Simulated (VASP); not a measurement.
Set up this calculation in VASP 6.6.1, as the native input.

```
Task                   : relaxation of cell and atoms
Functional             : PBE
Potentials or basis    : VASP PAW PBE potentials, release 64 (Ge_d, As)
Cutoff                 : 500 eV
k mesh                 : 6 × 6 × 4
Occupations            : gaussian, width 0.2 eV
Spin                   : no spin polarisation
Dipole correction      : no
Further INCAR settings : ALGO = Normal; EDIFF = 1e-07; IBRION = 2; EDIFFG = -0.08; NSW = 36; ISIF = 3
```

The structure of Ge2As lies in POSCAR:

```
Ge2As
1.0
    3.8200000000      0.0000000000      0.0000000000
   -1.9100000000      3.3082170400      0.0000000000
    0.0000000000      0.0000000000      4.7000000000
Ge As
2 1
Direct
    0.6666666700      0.3333333300      0.7000000000
    0.3333333300      0.6666666700      0.3000000000
    0.0000000000      0.0000000000      0.0000000000
```

The input as run:

INCAR

```
  ALGO = Normal
  EDIFF = 1E-7
  EDIFFG = -0.08
  ENCUT = 500
  GGA = PE
  GGA_COMPAT = False
  IBRION = 2
  ISIF = 3
  ISMEAR = 0
  LASPH = True
  LCHARG = False
  LREAL = False
  LWAVE = False
  NELM = 120
  NELMIN = 4
  NSW = 36
  PREC = Accurate
  SIGMA = 0.2
```

KPOINTS

```
k-points
0
Gamma
  6 6 4
```

Potentials or basis: VASP PAW PBE potentials, release 64 (Ge_d, As).

Command:

```sh
$ cat potpaw_PBE.64/Ge_d/POTCAR potpaw_PBE.64/As/POTCAR > POTCAR
$ mpirun -np 1 vasp_std > vasp.out
```

It gave:

```json
{"Relaxed volume": "20.18 Å³/atom", "Relaxed cell": "a = 3.815 Å, b = 3.815 Å, c = 4.803 Å, α = 90.00°, β = 90.00°, γ = 120.00°", "Space group after relaxing (to 0.1 Å)": "P-3m1 (No. 164)", "Energy gained by relaxing": "40.0 meV/atom", "Ionic steps": "5", "Pressure after relaxing": "0.2 GPa", "Largest force after relaxing": "0.070 eV/Å", "Band gap on the k mesh": "zero (an odd number of electrons rules out a gap without spin polarisation)"}
```

Caveat: an odd number of electrons without spin polarisation forces a metal; a magnetic or distorted state may lie lower; the relaxation stopped at a loose force limit of 0.08 eV/Å, so its end isn't a converged minimum.

Run time: 89 s on 1 thread of Intel Xeon 8481C, with other jobs on the host, peak memory 0.19 GiB.
